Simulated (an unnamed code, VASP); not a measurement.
# One calculation of P, two programs

```
P
1.0
     3.34465    0.00000    0.00000
    -1.67232    2.89655    0.00000
     0.00000    0.00000    4.91220
P
3
Direct
  0.00000 0.50000 0.66667
  0.50000 0.50000 0.33333
  0.50000 0.00000 0.00000
```

Alike in both runs: functional PBE; k mesh 6 × 6 × 4; occupations gaussian, width 0.1 eV; no spin polarisation.

The unnamed code relaxed the structure, and its values are those at the end. VASP's run is a single point on that final structure, the one shown.

```csv
,VASP,unnamed code
version,VASP 6.6.1,unnamed code
potentials or method,"VASP PAW PBE potentials, release 64 (P), cutoff 500 eV","scalar-relativistic, plane waves, PAW"
valence electrons in the cell,15,15
```

```tsv
	VASP	unnamed code	unnamed code less VASP
gap on the k mesh at the Fermi level (eV)	none	none	-
pressure (GPa)	-0.1	0.2	+0.24
```

A gap of «none» marks a metal or a gap that the smearing closes. With one functional, cell and mesh, what is left measures potentials, basis and numerics.

The k mesh is coarse, so the values compare programs but aren't converged.

Cost of the runs:

|  | unnamed code | VASP |
| --- | --- | --- |
| wall time | 16 s | not given |
| run on | 1 thread | 1 core |
| processor | Arm Neoverse V1 | Intel Xeon 8259CL |
| launch command | `dft run input.yaml --threads 1 --pin off --max-ram 2560MiB --backend cpu --events-out ev --progress --plain --runs-dir out` | `mpirun -np 1 vasp_std > vasp.out` |

Each time is that of a single run on a shared host, so it is rough. The unnamed code's time covers its whole relaxation, of 12 steps. The unnamed code was a development build. These times show the scale of the cost.
